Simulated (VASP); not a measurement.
# AlGaN2 (Cm) in VASP: a series of runs

Runs on AlGaN2. Level: PBEsol. Tasks: single point.

All numbers are computed with VASP 6.6.1; they aren't measurements. Logs are shortened: lines on timing, memory, paths and dates and some standing lists are left out, and cuts for length are marked.

## 1. The cell of the first run

Symmetry: Cm, No. 8, monoclinic system. Conventional cell: a = 11.564 Å, b = 3.110 Å, c = 5.378 Å, α = 90.00°, β = 117.69°, γ = 90.00°. Within 2.5 Å of Al (site symmetry m) lie 4 N at 1.87 to 1.90 Å. Al (site symmetry m) has 4 N at 1.88 to 1.90 Å within 2.5 Å. Ga (site symmetry m) has 4 N at 1.92 to 1.95 Å within 2.5 Å. Ga (site symmetry m) has 4 N at 1.93 to 1.94 Å within 2.6 Å. N (site symmetry m) has 2 Al at 1.88 to 1.90 Å and 2 Ga at 1.93 Å within 2.5 Å. N (site symmetry m) has 2 Al at 1.88 Å and 2 Ga at 1.93 to 1.95 Å within 2.5 Å. Within 2.5 Å of N (site symmetry m) lie 3 Al at 1.89 to 1.90 Å and 1 Ga at 1.94 Å. N (site symmetry m) has 1 Al at 1.87 Å and 3 Ga at 1.92 to 1.94 Å within 2.5 Å.

## 2. Single point, PBEsol (strained cell)

INCAR reads:

```
SYSTEM = AlGaN2
ALGO = Normal
EDIFF = 1E-6
ENCUT = 600
GGA = PS
GGA_COMPAT = .FALSE.
ISIF = 2
ISMEAR = 0
LASPH = .TRUE.
LCHARG = .FALSE.
LREAL = .FALSE.
LWAVE = .FALSE.
NBANDS = 36
NELM = 120
PREC = Accurate
SIGMA = 0.02
```

KPOINTS reads:

```
k-points
0
G
  8 6 8
  0 0 0
```

POSCAR reads:

```
AlGaN2
1.0
   -3.1099338352      0.0000000000      0.0000000000
    0.0000000000      5.3782430397      0.0010948088
    1.5549669176     -2.6901168413     -5.1201493838
Al Ga N
2 2 4
Direct
    0.0012609353      0.3334365531      0.0025218705
    0.7489444244      0.4147479453      0.4978888489
    0.4978934331      0.8314472569     -0.0042131339
    0.2502326744      0.9185163381      0.5004653488
    0.8158473042      0.1559641689      0.6316946084
    0.3079132618      0.6346893520      0.6158265236
    0.5629315067      0.2348506344      0.1258630135
    0.0609764602      0.7223477511      0.1219529203
```

Potentials or basis: VASP PAW PBE potentials, release 64 (Al, Ga_d, N).

Started as:

```sh
$ cat potpaw_PBE.64/Al/POTCAR potpaw_PBE.64/Ga_d/POTCAR potpaw_PBE.64/N/POTCAR > POTCAR
$ mpirun -np 1 vasp_std > vasp.out
```

OUTCAR:

```text
SYSTEM = AlGaN2
   EDIFF = 1E-6
   ENCUT = 600
   GGA = PS
   ISIF = 2
   ISMEAR = 0
   LASPH = .TRUE.
   LREAL = .FALSE.
   NELM = 120
   PREC = Accurate

 ion  position               nearest neighbor table
   1  0.001  0.333  0.003-   8 1.87   7 1.89   7 1.89   5 1.90   3 3.10   3 3.10   2 3.11   2 3.11
                             3 3.11   3 3.11   4 3.12   4 3.13   4 3.13   2 3.15
   2  0.749  0.415  0.498-   6 1.88   6 1.88   5 1.88   7 1.90   4 3.09   4 3.09   1 3.11   1 3.11
                             4 3.12   4 3.12   3 3.12   3 3.12   3 3.13   1 3.15
   3  0.498  0.831  0.996-   8 1.92   8 1.92   7 1.94   6 1.95   1 3.10   1 3.10   1 3.11   1 3.11
                             2 3.12   2 3.12   2 3.13
   4  0.250  0.919  0.500-   5 1.93   5 1.93   6 1.93   8 1.94   2 3.09   2 3.09   2 3.12   2 3.12
                             1 3.12   1 3.13   1 3.13
   5  0.816  0.156  0.632-   2 1.88   1 1.90   4 1.93   4 1.93
   6  0.308  0.635  0.616-   2 1.88   2 1.88   4 1.93   3 1.95
   7  0.563  0.235  0.126-   1 1.89   1 1.89   2 1.90   3 1.94
   8  0.061  0.722  0.122-   1 1.87   3 1.92   3 1.92   4 1.94

  LATTYP: Found a base centered monoclinic cell.
 ALAT       =    11.5638647865
 B/A-ratio  =     0.2689355066
 C/A-ratio  =     0.4650904564
 COS(beta)  =    -0.4647380689

  Lattice vectors:

 A1 = (  -1.5549669176,  -2.6881261984,   5.1190545750)
 A2 = (   1.5549669176,  -2.6881261984,   5.1190545750)
 A3 = (   0.0000000000,   5.3782430397,   0.0010948088)

Analysis of symmetry for initial positions (statically):
=====================================================================
 Subroutine PRICEL returns:
 Original cell was already a primitive cell.

 Routine SETGRP: Setting up the symmetry group for a
 base centered monoclinic supercell.

 Subroutine GETGRP returns: Found  2 space group operations
 (whereof  2 operations were pure point group operations)
 out of a pool of  4 trial point group operations.

The static configuration has the point symmetry C_1h.

Analysis of symmetry for dynamics (positions and initial velocities):
=====================================================================
 Subroutine PRICEL returns:
 Original cell was already a primitive cell.

 Routine SETGRP: Setting up the symmetry group for a
 base centered monoclinic supercell.

 Subroutine GETGRP returns: Found  2 space group operations
 (whereof  2 operations were pure point group operations)
 out of a pool of  4 trial point group operations.

[... 118 lines left out ...]
   ISIF   =      2    stress and relaxation
   ISYM   =      2    0-nonsym 1-usesym 2-fastsym
   POTIM  = 0.5000    time-step for ionic-motion
   TEBEG  =    0.0;   TEEND  =   0.0 temperature during run
   PSTRESS=    0.0 pullay stress
   NELECT =      52.0000    total number of electrons
   NUPDOWN=      -1.0000    fix difference up-down
   EMIN   =  10.00;   EMAX   =-10.00  energy-range for DOS
   EFERMI =   0.00;   METHOD = LEGACY
   ISMEAR =     0;   SIGMA  =   0.02  broadening in eV -4-tet -1-fermi 0-gaus
   EFERMI_NEDOS =   21; number of points for ismear=-14 and -15
   IALGO  =     38    algorithm
   IMIX   =      4    mixing-type and parameters
     AMIX     =   0.40;   BMIX     =  1.00
     AMIX_MAG =   1.60;   BMIX_MAG =  1.00
  volume/ion in A,a.u.               =      10.70        72.23
  Fermi-wavevector in a.u.,A,eV,Ry     =   1.386330  2.619784 26.149194  1.921912
  Thomas-Fermi vector in A             =   2.510656
   LORBIT       =      0    0 simple, 1 ext, 2 COOP (PROOUT), +10 PAW based schemes
   GGA     = PS    functional components
   LHFCALC =     F    Hartree Fock is set to
   AEXX    =    0.0000 exact exchange contribution
   IVDW    =     0    specifies the selected vdW correction
   LEPSILON=     F    determine dielectric tensor
   LRPA    =     F    only Hartree local field effects (RPA)
 non-spin polarized calculation
 Gauss-broadening in eV      SIGMA  =   0.02
  energy-cutoff  :      600.00
  volume of cell :       85.63
 maximum number of plane-waves:      2888
 NGX is ok and might be reduce to    28

 number of electron      52.0000001 magnetization

 Free energy of the ion-electron system (eV)
  ---------------------------------------------------
  ext. energy  EPLUGINS =         0.00000000
  ---------------------------------------------------
  free energy    TOTEN  =       -57.50769907 eV

  energy without entropy =      -57.50769907  energy(sigma->0) =      -57.50769907

 E-fermi :   5.9375     XC(G=0): -11.6317

 val. band max:        5.8022999709   @ k =   0.0000   0.0000   0.0000
 cond. band min:       8.8460508110   @ k =   0.0000   0.0000   0.0000
 fundamental gap:      3.0437508401
 Fermi energy:         5.9375115174

 k-point     1 :       0.0000    0.0000    0.0000
  band No.  band energies     occupation
      1      -9.9228      2.00000
      2      -8.7389      2.00000
      3      -8.4208      2.00000
      4      -8.2000      2.00000
      5      -7.2447      2.00000
      6      -7.1968      2.00000
[... 925 lines left out ...]
     35      15.7454      0.00000
     36      16.2979      0.00000

 [... further k-points ...]

------------------------ aborting loop because EDIFF is reached ----------------------------------------

  FORCE on cell =-STRESS in cart. coord.  units (eV):
  Direction    XX          YY          ZZ          XY          YZ          ZX
  --------------------------------------------------------------------------------------
  -------------------------------------------------------------------------------------
  Total        2.9772649      2.9402118      0.2091282      0.0000000     -0.0011047      0.0000000
  in kB       55.7057865     55.0125078      3.9128702      0.0000000     -0.0206685      0.0000000
  external PRESSURE =      38.2103881 kB  Pullay stress =       0.0000000 kB

 VOLUME and BASIS-vectors are now :
 -----------------------------------------------------------------------------
  energy-cutoff  :      600.00
  volume of cell :       85.63
      direct lattice vectors                 reciprocal lattice vectors
    -3.109933835  0.000000000  0.000000000    -0.321550249  0.000019881 -0.097663846
     0.000000000  5.378243040  0.001094809     0.000000000  0.185954215 -0.097699994
     1.554966918 -2.690116841 -5.120149384     0.000000000  0.000039761 -0.195327692

 POSITION                                       TOTAL-FORCE (eV/Angst)
 -----------------------------------------------------------------------------------
     -0.00000      1.78652     -0.01255        -0.000000     -0.000239      0.000925
     -1.55497      0.89124     -2.54881         0.000000      0.000632      0.001407
     -0.00000      1.79294     -5.09767        -0.000000     -0.005598     -0.002993
     -0.00000      3.59369     -2.56145         0.000000     -0.000612      0.000973
     -1.55497     -0.86052     -3.23420        -0.000000     -0.013778      0.007454
     -0.00000      1.75687     -3.15243         0.000000      0.014159     -0.007035
     -1.55497      0.92450     -0.64418        -0.000000     -0.011497      0.003120
     -0.00000      3.55689     -0.62363        -0.000000      0.016932     -0.003850
 -----------------------------------------------------------------------------------
    total drift:                               -0.000028      0.000147      0.000034

  FREE ENERGIE OF THE ION-ELECTRON SYSTEM (eV)
  ---------------------------------------------------
  free  energy   TOTEN  =       -57.5076990704 eV

  energy  without entropy=      -57.5076990704  energy(sigma->0) =      -57.50769907
```

Run time: 9.4 min. Hardware: 1 thread of Oxide Virtual Turin-like, shared host; peak memory 0.46 GiB.

Results:

```
Free energy            : -57.5077 eV
Pressure               : 3.8 GPa
Largest force          : 0.017 eV/Å
Band gap on the k mesh : 3.04 eV
```

Forces in eV/Å, atoms in the order of the input:
```
Al   0.000  0.000  0.001
Al   0.000  0.001  0.001
Ga   0.000 -0.006 -0.003
Ga   0.000 -0.001  0.001
N    0.000 -0.014  0.007
N    0.000  0.014 -0.007
N    0.000 -0.011  0.003
N    0.000  0.017 -0.004
```

Caveat: the cell differs from its parent crystal (strained cell); the stress differs along the axes, from 0 to 6 GPa; the PAW data sets were made with another functional, which shifts forces and pressure a little. A k mesh can miss the band edges.

## 3. Single point, PBEsol (strained cell)

INCAR reads:

```
SYSTEM = AlGaN2
  PREC = Accurate
  ENCUT = 600
  EDIFF = 1E-6
  ISMEAR = 0
  SIGMA = 0.02
  LREAL = .False.
  LASPH = .True.
  NELM = 120
  ALGO = Normal
  ISIF = 2
  LWAVE = .False.
  LCHARG = .True.
  GGA = PS
  LELF = .True.
  LVHAR = .True.
  NBANDS = 36
  GGA_COMPAT = .False.
```

KPOINTS reads:

```
regular mesh
0
Gamma
  8 6 8
  0 0 0
```

POSCAR reads:

```
AlGaN2
1.0
   -3.1099338352      0.0000000000      0.0000000000
    0.0000000000      5.3782430397      0.0010965750
    1.5549669176     -2.6901168413     -5.1284097441
Al Ga N
2 2 4
Direct
    0.0011967103      0.3333785362      0.0023934206
    0.7488867005      0.4146962697      0.4977734010
    0.4978265257      0.8313713682     -0.0043469486
    0.2501586536      0.9184349951      0.5003173073
    0.8159089771      0.1560305083      0.6318179542
    0.3079817595      0.6347593808      0.6159635191
    0.5629931184      0.2349114596      0.1259862368
    0.0610475549      0.7224174819      0.1220951098
```

Potentials or basis: VASP PAW PBE potentials, release 64 (Al, Ga_d, N).

Started as:

```sh
$ cat potpaw_PBE.64/Al/POTCAR potpaw_PBE.64/Ga_d/POTCAR potpaw_PBE.64/N/POTCAR > POTCAR
$ mpirun -np 1 vasp_std > vasp.out
```

Run time: 11 min. Hardware: 1 thread of Oxide Virtual Turin-like, shared host; peak memory 0.46 GiB.

It converged, with:

```
Free energy            : -57.5080 eV
Pressure               : 3.5 GPa
Largest force          : 0.017 eV/Å
Band gap on the k mesh : 3.02 eV
```

Forces in eV/Å, atoms in the order of the input:
```
Al   0.000 -0.001  0.001
Al   0.000  0.000  0.002
Ga   0.000 -0.005 -0.003
Ga   0.000  0.001  0.000
N    0.000 -0.014  0.008
N    0.000  0.014 -0.008
N    0.000 -0.011  0.003
N    0.000  0.017 -0.003
```

Stress tensor (GPa, compression positive):
```
 5.40  0.00  0.00
 0.00  5.33  0.00
 0.00  0.00 -0.27
```

Levels at points of the mesh, in eV from the valence-band top:
| k point | band 22 | band 23 | band 24 | band 25 | band 26 | band 27 | band 28 | band 29 | band 30 | band 31 |
| --- | --- | --- | --- | --- | --- | --- | --- | --- | --- | --- |
| (0.00, 0.00, 0.00) | -0.82 | -0.80 | -0.12 | -0.04 | 0.00 | 3.02 | 4.63 | 4.92 | 5.69 | 8.53 |
| (0.50, 0.00, 0.00) | -2.80 | -2.38 | -2.35 | -1.36 | -1.15 | 5.81 | 5.91 | 6.55 | 6.86 | 8.13 |
| (0.00, 0.50, 0.00) | -1.36 | -1.19 | -0.90 | -0.58 | -0.36 | 5.09 | 5.34 | 6.73 | 7.07 | 7.28 |
| (0.50, 0.50, 0.00) | -1.74 | -1.73 | -1.66 | -1.60 | -0.82 | 4.69 | 4.73 | 5.42 | 5.65 | 6.67 |
| (0.00, 0.00, 0.50) | -0.97 | -0.46 | -0.45 | -0.44 | -0.30 | 5.13 | 5.26 | 5.65 | 5.85 | 7.13 |
| (0.00, 0.50, 0.50) | -1.50 | -0.99 | -0.76 | -0.69 | -0.49 | 5.01 | 5.34 | 6.74 | 7.07 | 7.60 |

Caveat: the cell differs from its parent crystal (strained cell); the stress differs along the axes, from -0 to 5 GPa; the PAW data sets were made with another functional, which shifts forces and pressure a little. A k mesh can miss the band edges.
